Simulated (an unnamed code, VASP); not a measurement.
## Ag: VASP beside the unnamed code

File INCAR:

```
SYSTEM = Ag
ALGO = Normal ; EDIFF = 1E-7
ENCUT = 520 ; GGA = PE
ISIF = 2 ; ISMEAR = -1
LASPH = .True. ; LCHARG = .False.
LREAL = .False. ; LWAVE = .False.
NBANDS = 12 ; NELM = 80
PREC = Accurate ; SIGMA = 0.05
```

File KPOINTS:

```
k-points
0
Gamma
  11 11 11
  0 0 0
```

The input POSCAR:

```
Ag
1.0
    0.0000000000      2.0151418859      2.0151418859
    2.0151418859      0.0000000000      2.0151418859
    2.0151418859      2.0151418859      0.0000000000
Ag
1
Direct
    0.0000000000      0.0000000000      0.0000000000
```

The input input.yaml:

```yaml
crystal:
  lattice:
    - [0.0, 2.0151418859, 2.0151418859]
    - [2.0151418859, 0.0, 2.0151418859]
    - [2.0151418859, 2.0151418859, 0.0]
  atoms:
    - { symbol: Ag, position: [0.0, 0.0, 0.0] }
kpoints:
  mp_grid: { grid: [11, 11, 11] }
scf:
  occupations: { method: fermi_dirac, width: 0.05 }
hamiltonian:
  xc: pbe
  pseudopotentials: { kind: all_electron, lapw: { basis_error: 0.0005 } }
output:
  forces: true
  stress: true
  eigenvalues: true
```

Change from the starting cell: volume scaled by 0.96.

Alike in both runs: task single point; functional PBE; k mesh 11 × 11 × 11; occupations fermi-dirac, width 0.05 eV; no spin polarisation.

```csv
,VASP,unnamed code
version,VASP 6.6.1,unnamed code
potentials or method,"VASP PAW PBE potentials, release 64 (Ag), cutoff 520 eV","all-electron LAPW, scalar-relativistic"
```

VASP gave:

| Quantity | Value |
| --- | --- |
| gap on the k mesh at the Fermi level (eV) | none |
| pressure (GPa) | 9.5 |

**Question.** Estimate the unnamed code's values.

**Answer.** gap on the k mesh at the Fermi level (eV): none; pressure (GPa): 9.7.

A gap of «none» marks a metal or a gap that the smearing closes. The unnamed code ran all-electron here, and VASP with PAW potentials.

How long it took:

- unnamed code: 3.2 s of wall time on 1 thread of an Intel Xeon 6975P-C (Granite Rapids), started by `dft run input.yaml --threads 1 --pin off --max-ram 2560MiB --backend cpu --events-out ev --progress --plain --runs-dir out`.

Each time is that of a single run on a shared host, so it is rough. A run may also have computed things that aren't shown. The unnamed code was a development build. These times show the scale of the cost.
